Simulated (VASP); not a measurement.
Set up this calculation in VASP 6.6.1, as the native input.

| Property | Result |
| --- | --- |
| Task | single point |
| Functional | PBE |
| Potentials or basis | VASP PAW PBE potentials, release 64 (B) |
| Cutoff | 520 eV |
| k mesh | 6 × 6 × 1 |
| Occupations | gaussian, width 0.1 eV |
| Spin | no spin polarisation |
| Dipole correction | yes |
| Further INCAR settings | ALGO = Normal; EDIFF = 1e-06; NBANDS = 12 |

The structure of B lies in POSCAR:

```
B
1.0
    3.2812890000      0.0000000000      0.0000000000
   -0.7776050000      3.1878180000      0.0000000000
    0.0000000000      0.0000000000     14.0000000000
B
3
Direct
    0.8594735100      0.1405264900      0.5000000000
    0.3698408000      0.6301592000      0.5000000000
    0.1174701300      0.8825298700      0.5000000000
```

These files were run (other wordings do the same):

INCAR

```
SYSTEM = B
ALGO     = Normal         ! electronic algorithm
DIPOL    = 0.5 0.5 0.500
EDIFF    = 1E-6           ! SCF threshold, eV
ENCUT    = 520            ! plane-wave cutoff, eV
GGA      = PE             ! functional
IDIPOL   = 3            
ISIF     = 2              ! what is computed and relaxed
ISMEAR   = 0              ! smearing method
LASPH    = .TRUE.         ! aspherical terms in the spheres
LCHARG   = .TRUE.         ! write CHGCAR
LDIPOL   = .TRUE.       
LELF     = .TRUE.         ! ELF
LREAL    = .FALSE.        ! projectors in reciprocal space
LVACPOTAV= .TRUE.       
LVHAR    = .TRUE.       
LWAVE    = .FALSE.        ! write WAVECAR
NBANDS   = 12             ! bands
NELM     = 100            ! most SCF steps
PREC     = Accurate       ! precision mode
SIGMA    = 0.1            ! smearing width, eV
```

KPOINTS

```
k-points
0
G
  6 6 1
  0 0 0
```

Potentials or basis: VASP PAW PBE potentials, release 64 (B).

Command:

```sh
$ cat potpaw_PBE.64/B/POTCAR > POTCAR
$ mpirun -np 1 vasp_std > vasp.out
```

Results of the run:

```
Largest force : 15.440 eV/Å
```

It took 18 s on 1 thread of AMD EPYC 9R14 (Zen 4) (shared host), peak memory 0.2 GiB.
